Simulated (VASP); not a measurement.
Here is a VASP 6.6.1 calculation.

Contents of INCAR:

```
PREC = Accurate ; ENCUT = 410
EDIFF = 1E-6 ; ISMEAR = -4
SIGMA = 0.05 ; LREAL = False
LASPH = True ; NELM = 120
ALGO = Normal ; ISIF = 2
LWAVE = False ; LCHARG = False
LDIPOL = True ; IDIPOL = 3
DIPOL = 0.5 0.5 0.395 ; GGA = PE
IVDW = 12 ; NBANDS = 50
GGA_COMPAT = False ; NELMDL = -8
```

Contents of KPOINTS:

```
regular mesh
0
Gamma
  7 6 1
```

File POSCAR:

```
GeSe
1.0
    3.9628572741      0.0000000000      0.0000000000
    0.0000000000      4.2334888656      0.0000000000
    0.0000000000      0.0000000000     22.7020379072
Ge Se
4 4
Direct
    0.7500000000      0.5989649146      0.2021365043
    0.2500000000      0.0989649146      0.3088757230
    1.5000000000      1.5989649146      0.4801300033
    1.0000000000      1.0989649146      0.5868692220
    0.2500000000      0.0174857244      0.1982200901
    0.7500000000      0.5174857244      0.3127921371
    1.0000000000      1.0174857244      0.4762135892
    1.5000000000      1.5174857244      0.5907856362
```

Potentials or basis: VASP PAW PBE potentials, release 64 (Ge_d, Se).

Launch:

```bash
$ cat potpaw_PBE.64/Ge_d/POTCAR potpaw_PBE.64/Se/POTCAR > POTCAR
$ mpirun -np 1 vasp_std > vasp.out
```

(1) Predict the largest force.

(2) What does it give for the band gap on the k mesh?

(3) What does it give for the dispersion energy per atom?

Results:

(1) 0.188 eV/Å.

(2) 1.25 eV (least direct gap 1.53 eV).

(3) -0.275 eV.

Timing: the PBE+D3(BJ) single point behind this (8 atoms in its input) took 5.8 min on one MPI rank of virtual AMD Turin. The host was shared with other jobs, which can slow a run.
